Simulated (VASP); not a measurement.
Zn2C:

```
C Zn
1.0
     0.02217    2.57795    2.57795
     2.57795    0.02217    2.57795
     2.60012    2.60012    0.00000
C Zn
1 2
Cartesian
  0.0000 0.0000 0.0000
  1.3001 1.3001 1.2890
  3.9002 3.9002 3.8669
```

This cell differs from its parent crystal: shear xy strain +1.7%.

Base run:

- Program: VASP 6.6.1
- Functional: PBE
- Potentials or basis: VASP PAW PBE potentials, release 64 (C, Zn)
- Cutoff: 600 eV
- k mesh: 8 × 8 × 8
- Occupations: fermi-dirac, width 0.02 eV
- Spin: no spin polarisation

Its results: band gap on the k mesh 0.03 eV; pressure 4.9 GPa; largest force 0.007 eV/Å.

Q: The run is repeated on the same cell with these changes: functional from PBE to r2SCAN; cutoff from 600 eV to 660 eV. What comes out?

A: Band gap on the k mesh 0.10 eV; pressure 0.5 GPa; largest force 0.005 eV/Å.

Caveats: the structure was generated, so it needn't be the stable form of Zn2C; the cell stands under pressure (at least some runs); the PAW data sets were made with another functional, which shifts forces and pressure a little (at least some runs).

Wall times with 3 atoms in the input: PBE single point, 77 s; r2SCAN single point, 3.9 min. They ran on one MPI rank of Intel Xeon 8259CL. Launch command: `mpirun -np 1 vasp_std > vasp.out`. This isn't a like-for-like benchmark. The hosts were shared with other jobs, which can slow a run.
